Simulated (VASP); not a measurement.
A run of VASP 6.6.1:

File INCAR:

```
SYSTEM = Hf3ZrTe8
ALGO = Normal
EDIFF = 1E-6
EDIFFG = -0.01
ENCUT = 600
GGA = PE
IBRION = 2
ISIF = 3
ISMEAR = 0
KPAR = 4
LASPH = .TRUE.
LCHARG = .FALSE.
LREAL = .FALSE.
LWAVE = .FALSE.
NELM = 60
NSW = 100
PREC = Accurate
SIGMA = 0.1
```

Contents of KPOINTS:

```
k-points
0
G
  6 6 6
  0 0 0
```

POSCAR

```
Hf3ZrTe8
1.0
    7.1590171000     -3.9768899000      0.0000000000
    7.1590171000      3.9768899000      0.0000000000
   -0.0040156000      0.0000000000      6.8903381000
Zr Hf Te
1 3 8
Direct
    0.5000000000      0.5000000000      0.0000000000
    0.0000000000      0.0000000000      0.0000000000
    0.7495270000      0.2504730000      0.5000000000
    0.2504730000      0.7495270000      0.5000000000
    0.1236420000      0.1236420000      0.3331850000
    0.6244140000      0.6244140000      0.3355180000
    0.8758560000      0.3727610000      0.8322540000
    0.3727610000      0.8758560000      0.8322540000
    0.1241440000      0.6272390000      0.1677460000
    0.6272390000      0.1241440000      0.1677460000
    0.8763580000      0.8763580000      0.6668150000
    0.3755860000      0.3755860000      0.6644820000
```

Potentials or basis: VASP PAW PBE potentials, release 64 (Zr_sv, Hf_pv, Te).

Launch:

```bash
$ cat potpaw_PBE.64/Zr_sv/POTCAR potpaw_PBE.64/Hf_pv/POTCAR potpaw_PBE.64/Te/POTCAR > POTCAR
$ mpirun -np 4 vasp_std > vasp.out
```

Hardware: 4 MPI ranks on Intel(R) Xeon(R) 6975P-C (Granite Rapids), on a shared host.

Question: Estimate the wall time of this run.

Answer: Run time: 24 min on 4 MPI ranks on Intel(R) Xeon(R) 6975P-C (Granite Rapids), on a shared host, peak memory 1.8 GiB a rank. Counts: scf iterations 49, k points 68, ion steps 7.
